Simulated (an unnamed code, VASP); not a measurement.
**One calculation of MoSeS, two programs**

```
S Mo Se
1.0
     6.28929    0.00000    0.00000
    -3.14464    5.44668    0.00000
     0.00000    0.00000   24.28000
S Mo Se
4 4 4
Direct
  0.33333 0.16667 0.30733
  0.33344 0.66604 0.30732
  0.83275 0.16523 0.30733
  0.83425 0.66616 0.30733
  0.16603 0.33289 0.37086
  0.16773 0.83344 0.37086
  0.66678 0.33270 0.37084
  0.66657 0.83174 0.37086
  0.33330 0.16741 0.44148
  0.33345 0.66603 0.44179
  0.83205 0.16450 0.44148
  0.83498 0.66617 0.44148
```

Alike in both runs: task single point; functional PBEsol; k mesh 6 × 6 × 1; occupations gaussian, width 0.04 eV; no spin polarisation.

```csv
,VASP,unnamed code
version,VASP 6.6.1,unnamed code
potentials or method,"VASP PAW PBE potentials, release 64 (S, Mo_sv, Se)","scalar-relativistic, plane waves, PAW"
plane-wave cutoff (eV),400,420
valence electrons in the cell,104,144
```

|  | VASP | unnamed code | unnamed code less VASP |
| --- | --- | --- | --- |
| gap on the k mesh at the Fermi level (eV) | 1.66 | 1.66 | -0.003 |
| least direct gap on the mesh (eV) | 1.66 | 1.66 | -0.003 |
| rms of the force components (eV/Å) | 0.049 | 0.033 | -0.0159 |

VASP's potentials were made for PBE, not for PBEsol, and the unnamed code warns of the same on its side. Atom by atom the forces differ by 0.024 eV/Å (rms over components). VASP's potentials hold 104 valence electrons a cell and the unnamed code's 144, so a difference there can come from the potentials and not from the codes. The unnamed code's warnings: xc potential rough in thin density.

Time and hardware:

- unnamed code: 27 s of wall time on 4 threads of an Intel Xeon 6975P-C (Granite Rapids), started by `dft run input.yaml --threads 4 --pin off --max-ram 12288MiB --backend cpu --events-out ev --progress --plain --runs-dir out`.

Each time is that of a single run on a shared host, so it is rough. A time includes anything else that the run computed. The unnamed code was a development build.
